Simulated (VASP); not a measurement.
# MnSb (F-43m) in VASP: single point with r2SCAN+U

Aim: the single point of MnSb with r2SCAN+U.

Everything below comes from runs of VASP 6.6.1. Logs are shortened: lines on timing, memory, paths and dates and some standing lists are left out, and cuts for length are marked.

### 1 The cell of the first run

Symmetry: F-43m, No. 216, cubic system. The conventional cell has a = 6.201 Å, b = 6.201 Å, c = 6.201 Å, α = 90.00°, β = 90.00°, γ = 90.00°. Mn (site symmetry -43m) has 4 Sb at 2.68 Å within 3.5 Å. Sb (site symmetry -43m) has 4 Mn at 2.68 Å within 3.5 Å.

### 2 Single point, r2SCAN+U, collinear spin, ferromagnetic start

File POSCAR:

```
MnSb
1.0
    0.0000000000      3.1002856324      3.1002856324
    3.1002856324      0.0000000000      3.1002856324
    3.1002856324      3.1002856324      0.0000000000
Mn Sb
1 1
Direct
    0.0000000000      0.0000000000      0.0000000000
    0.2500000000      0.2500000000      0.2500000000
```

File INCAR.step1:

```
  ALGO = Normal
  EDIFF = 1E-4
  ENCUT = 520
  GGA = PE
  ISMEAR = 0
  ISPIN = 2
  LASPH = True
  LCHARG = False
  LDAU = True
  LDAUJ = 0 0
  LDAUL = 2 -1
  LDAUTYPE = 2
  LDAUU = 4 0
  LMAXMIX = 4
  LREAL = False
  LWAVE = True
  MAGMOM = 3.5 0
  NBANDS = 20
  NELM = 150
  PREC = Accurate
  SIGMA = 0.05
```

File INCAR.step2:

```
  ALGO = Normal
  EDIFF = 1E-6
  ENCUT = 520
  ISIF = 2
  ISMEAR = 0
  ISPIN = 2
  ISTART = 1
  LASPH = True
  LCHARG = False
  LDAU = True
  LDAUJ = 0 0
  LDAUL = 2 -1
  LDAUPRINT = 1
  LDAUTYPE = 2
  LDAUU = 4 0
  LMAXMIX = 4
  LMIXTAU = True
  LORBIT = 11
  LREAL = False
  LWAVE = False
  MAGMOM = 3.5 0
  METAGGA = R2SCAN
  NBANDS = 20
  NELM = 150
  PREC = Accurate
  SIGMA = 0.05
```

File KPOINTS:

```
k-points
0
Gamma
  10 10 10
```

Potentials or basis: VASP PAW PBE potentials, release 64 (Mn_pv, Sb).

The run is started by

```console
cat potpaw_PBE.64/Mn_pv/POTCAR potpaw_PBE.64/Sb/POTCAR > POTCAR
cp INCAR.step1 INCAR
mpirun -np 1 vasp_std > vasp.out
cp INCAR.step2 INCAR
mpirun -np 1 vasp_std > vasp.out
```

OUTCAR:

```text
EDIFF = 1E-6
   ENCUT = 520
   ISIF = 2
   ISMEAR = 0
   ISPIN = 2
   ISTART = 1
   LASPH = True
   LORBIT = 11
   LREAL = False
   METAGGA = R2SCAN
   NELM = 150
   PREC = Accurate

 ion  position               nearest neighbor table
   1  0.000  0.000  0.000-   2 2.68   2 2.68   2 2.68   2 2.68
   2  0.250  0.250  0.250-   1 2.68   1 2.68   1 2.68   1 2.68

  LATTYP: Found a face centered cubic cell.
 ALAT       =     6.2005712648

  Lattice vectors:

 A1 = (   0.0000000000,   3.1002856324,   3.1002856324)
 A2 = (   3.1002856324,   0.0000000000,   3.1002856324)
 A3 = (   3.1002856324,   3.1002856324,   0.0000000000)

Analysis of symmetry for initial positions (statically):
=====================================================================
 Subroutine PRICEL returns:
 Original cell was already a primitive cell.

 Routine SETGRP: Setting up the symmetry group for a
 face centered cubic supercell.

 Subroutine GETGRP returns: Found 24 space group operations
 (whereof 24 operations were pure point group operations)
 out of a pool of 48 trial point group operations.

The static configuration has the point symmetry T_d .

Analysis of symmetry for dynamics (positions and initial velocities):
=====================================================================
 Subroutine PRICEL returns:
 Original cell was already a primitive cell.

 Routine SETGRP: Setting up the symmetry group for a
 face centered cubic supercell.

 Subroutine GETGRP returns: Found 24 space group operations
 (whereof 24 operations were pure point group operations)
 out of a pool of 48 trial point group operations.

The dynamic configuration has the point symmetry T_d .

Analysis of structural, dynamic, and magnetic symmetry:
=====================================================================
 Subroutine PRICEL returns:
 Original cell was already a primitive cell.

 Routine SETGRP: Setting up the symmetry group for a
 face centered cubic supercell.

 Subroutine GETGRP returns: Found 24 space group operations
 (whereof 24 operations were pure point group operations)
 out of a pool of 48 trial point group operations.

The overall configuration has the point symmetry T_d .

 Subroutine INISYM returns: Found 24 space group operations
 (whereof 24 operations are pure point group operations),
 and found     1 'primitive' translations

----------------------------------------------------------------------------------------

                                     Primitive cell

  volume of cell :      59.5985

  direct lattice vectors                    reciprocal lattice vectors
     0.000000000  3.100285632  3.100285632    -0.161275463  0.161275463  0.161275463
     3.100285632  0.000000000  3.100285632     0.161275463 -0.161275463  0.161275463
     3.100285632  3.100285632  0.000000000     0.161275463  0.161275463 -0.161275463

  length of vectors
     4.384465989  4.384465989  4.384465989     0.279337295  0.279337295  0.279337295

  position of ions in fractional coordinates (direct lattice)
     0.000000000  0.000000000  0.000000000
     0.250000000  0.250000000  0.250000000

  ion indices of the primitive-cell ions
   primitive index   ion index
                 1           1
                 2           2

----------------------------------------------------------------------------------------

 KPOINTS: k-points

Automatic generation of k-mesh.
 Grid dimensions read from file:
 generate k-points for:   10   10   10

 Generating k-lattice:

[... 62 lines left out ...]
   LREAL  =      F    real-space projection
   EDIFFG = 0.1E-04   stopping-criterion for IOM
   NSW    =      0    number of steps for IOM
   IBRION =     -1    ionic relax: 0-MD 1-quasi-New 2-CG
   NFREE  =      0    steps in history (QN), initial steepest desc. (CG)
   ISIF   =      2    stress and relaxation
   ISYM   =      2    0-nonsym 1-usesym 2-fastsym
   POTIM  = 0.5000    time-step for ionic-motion
   TEBEG  =    0.0;   TEEND  =   0.0 temperature during run
   PSTRESS=    0.0 pullay stress
   NELECT =      18.0000    total number of electrons
   NUPDOWN=      -1.0000    fix difference up-down
   EMIN   =  10.00;   EMAX   =-10.00  energy-range for DOS
   EFERMI =   0.00;   METHOD = LEGACY
   ISMEAR =     0;   SIGMA  =   0.05  broadening in eV -4-tet -1-fermi 0-gaus
   EFERMI_NEDOS =   21; number of points for ismear=-14 and -15
   IALGO  =     38    algorithm
   IMIX   =      4    mixing-type and parameters
     AMIX     =   0.40;   BMIX     =  1.00
     AMIX_MAG =   1.60;   BMIX_MAG =  1.00
  volume/ion in A,a.u.               =      29.80       201.10
  Fermi-wavevector in a.u.,A,eV,Ry     =   1.098383  2.075644 16.414696  1.206446
  Thomas-Fermi vector in A             =   2.234760
   LORBIT       =     11    0 simple, 1 ext, 2 COOP (PROOUT), +10 PAW based schemes
 LDA+U is selected, type is set to LDAUTYPE =  2
   angular momentum for each species LDAUL =     2   -1
   U (eV)           for each species LDAUU =   4.0  0.0
   J (eV)           for each species LDAUJ =   0.0  0.0
   METAGGA = R2SCAN    functional components
   LHFCALC =     F    Hartree Fock is set to
   AEXX    =    0.0000 exact exchange contribution
   IVDW    =     0    specifies the selected vdW correction
   LEPSILON=     F    determine dielectric tensor
   LRPA    =     F    only Hartree local field effects (RPA)
 spin polarized calculation
 Gauss-broadening in eV      SIGMA  =   0.05
  energy-cutoff  :      520.00
  volume of cell :       59.60
 maximum number of plane-waves:      1639
 NGX is ok and might be reduce to    36

atom =   1  type =  1  l = 2

 onsite density matrix

spin component  1

  0.9173 -0.0000 -0.0000 -0.0000 -0.0000
 -0.0000  0.9173 -0.0000 -0.0000 -0.0000
 -0.0000 -0.0000  0.9292 -0.0000 -0.0000
 -0.0000 -0.0000 -0.0000  0.9173  0.0000
 -0.0000 -0.0000 -0.0000  0.0000  0.9292

spin component  2

  0.0686  0.0000  0.0000  0.0000  0.0000
  0.0000  0.0686  0.0000  0.0000  0.0000
  0.0000  0.0000  0.0181  0.0000 -0.0000
  0.0000  0.0000  0.0000  0.0686 -0.0000
  0.0000  0.0000 -0.0000 -0.0000  0.0181

 occupancies and eigenvectors

  o =  0.0181  v =  0.0000  0.0000  0.0000  0.0000  0.0000 -0.0000 -0.0000  0.0183  0.0000  0.9998      0.0000  0.0000  0.0000  0.0000  0.0000  0.0000  0.0000  0.0000  0.0000  0.0000
  o =  0.0181  v =  0.0000  0.0000  0.0000  0.0000  0.0000  0.0000 -0.0000 -0.9998  0.0000  0.0183      0.0000  0.0000  0.0000  0.0000  0.0000  0.0000  0.0000  0.0000  0.0000  0.0000
  o =  0.0686  v =  0.0000  0.0000  0.0000  0.0000  0.0000 -0.0029  0.0121  0.0000  0.9999 -0.0000      0.0000  0.0000  0.0000  0.0000  0.0000  0.0000  0.0000  0.0000  0.0000  0.0000
  o =  0.0686  v =  0.0000  0.0000  0.0000  0.0000  0.0000  0.0270 -0.9996 -0.0000  0.0121 -0.0000      0.0000  0.0000  0.0000  0.0000  0.0000  0.0000  0.0000  0.0000  0.0000  0.0000
  o =  0.0686  v =  0.0000  0.0000  0.0000  0.0000  0.0000  0.9996  0.0270  0.0000  0.0026  0.0000      0.0000  0.0000  0.0000  0.0000  0.0000  0.0000  0.0000  0.0000  0.0000  0.0000
  o =  0.9173  v =  0.0000  0.8512 -0.0000  0.5249 -0.0000  0.0000  0.0000  0.0000  0.0000  0.0000      0.0000  0.0000  0.0000  0.0000  0.0000  0.0000  0.0000  0.0000  0.0000  0.0000
  o =  0.9173  v =  0.0000 -0.5249  0.0000  0.8512 -0.0000  0.0000  0.0000  0.0000  0.0000  0.0000      0.0000  0.0000  0.0000  0.0000  0.0000  0.0000  0.0000  0.0000  0.0000  0.0000
  o =  0.9173  v =  1.0000  0.0000  0.0000  0.0000  0.0000  0.0000  0.0000  0.0000  0.0000  0.0000      0.0000  0.0000  0.0000  0.0000  0.0000  0.0000  0.0000  0.0000  0.0000  0.0000
  o =  0.9292  v =  0.0000 -0.0000 -1.0000 -0.0000 -0.0099  0.0000  0.0000  0.0000  0.0000  0.0000      0.0000  0.0000  0.0000  0.0000  0.0000  0.0000  0.0000  0.0000  0.0000  0.0000
  o =  0.9292  v =  0.0000  0.0000 -0.0099  0.0000  1.0000  0.0000  0.0000  0.0000  0.0000  0.0000      0.0000  0.0000  0.0000  0.0000  0.0000  0.0000  0.0000  0.0000  0.0000  0.0000

 number of electron      18.0000012 magnetization       4.0000005

 Free energy of the ion-electron system (eV)
  ---------------------------------------------------
  ext. energy  EPLUGINS =         0.00000000
  ---------------------------------------------------
  free energy    TOTEN  =       -38.92274183 eV

  energy without entropy =      -38.92178390  energy(sigma->0) =      -38.92226286

 E-fermi :   3.9060     XC(G=0):  -9.4051

 val. band max:        3.9041240583   @ k =   0.2000   0.2000   0.0000
 cond. band min:       3.9851875204   @ k =  -0.4000   0.3000   0.0000
 fundamental gap:      0.0810634620
 Fermi energy:         3.9060322942

 spin component 1

 k-point     1 :       0.0000    0.0000    0.0000
  band No.  band energies     occupation
      1     -49.1420      1.00000
      2     -49.1420      1.00000
      3     -49.1419      1.00000
      4      -5.8978      1.00000
      5      -1.5830      1.00000
      6      -1.5830      1.00000
[... 1097 lines left out ...]
     19      17.9818      0.00000
     20      19.1322      0.00000

 [... further k-points ...]

------------------------ aborting loop because EDIFF is reached ----------------------------------------

  FORCE on cell =-STRESS in cart. coord.  units (eV):
  Direction    XX          YY          ZZ          XY          YZ          ZX
  --------------------------------------------------------------------------------------
  -------------------------------------------------------------------------------------
  Total        1.4435791      1.4435791      1.4435791     -0.0000000      0.0000000     -0.0000000
  in kB       38.8075343     38.8075343     38.8075343     -0.0000000      0.0000000     -0.0000000
  external PRESSURE =      38.8075343 kB  Pullay stress =       0.0000000 kB

 VOLUME and BASIS-vectors are now :
 -----------------------------------------------------------------------------
  energy-cutoff  :      520.00
  volume of cell :       59.60
      direct lattice vectors                 reciprocal lattice vectors
     0.000000000  3.100285632  3.100285632    -0.161275463  0.161275463  0.161275463
     3.100285632  0.000000000  3.100285632     0.161275463 -0.161275463  0.161275463
     3.100285632  3.100285632  0.000000000     0.161275463  0.161275463 -0.161275463

 POSITION                                       TOTAL-FORCE (eV/Angst)
 -----------------------------------------------------------------------------------
      0.00000      0.00000      0.00000        -0.000000     -0.000000     -0.000000
      1.55014      1.55014      1.55014         0.000000      0.000000      0.000000
 -----------------------------------------------------------------------------------
    total drift:                                0.000016      0.000016      0.000016

  FREE ENERGIE OF THE ION-ELECTRON SYSTEM (eV)
  ---------------------------------------------------
  free  energy   TOTEN  =       -38.9227418317 eV

  energy  without entropy=      -38.9217838966  energy(sigma->0) =      -38.92226286

 total charge

# of ion       s       p       d       tot
------------------------------------------
    1        0.346   6.205   4.836  11.386
    2        1.126   1.400   0.018   2.543
--------------------------------------------------
tot          1.471   7.605   4.854  13.929

 magnetization (x)

# of ion       s       p       d       tot
------------------------------------------
    1        0.067   0.024   4.360   4.450
    2       -0.015  -0.392   0.007  -0.400
--------------------------------------------------
tot          0.052  -0.368   4.367   4.051
```

Run time: 2.9 min. Hardware: 1 thread of Intel Xeon 6975P-C (Granite Rapids), shared host; peak memory 0.3 GiB.

Results:

| Item | Value |
| --- | --- |
| Free energy | -38.9227 eV |
| Pressure | 3.9 GPa |
| Band gap on the k mesh | zero (filled and empty bands overlap) |
| Net moment | 4.00 μB per cell |
| Site moments | Mn +4.45; Sb -0.40 μB |
| Valence electrons inside the program's atomic spheres | Mn 11.39; Sb 2.54 |

Eigenvalues of the final occupation matrices:
```
    site  spin  trace               eigenvalues
site 1 d     1   4.61  0.92 0.92 0.92 0.93 0.93
site 1 d     2   0.24  0.02 0.02 0.07 0.07 0.07
```

Caveat: the cell stands under pressure; the PAW data sets were made with another functional, which shifts forces and pressure a little; spin-orbit coupling is left out, which moves the levels of the heavy elements; a cell with one magnetic atom can't hold antiferromagnetic order, which such compounds often take; the U is typed as a test and isn't derived for this compound. The state reached can hang on the start; a lower one may exist.

The gap in the log of VASP goes by the Fermi energy; the results here count the filled bands.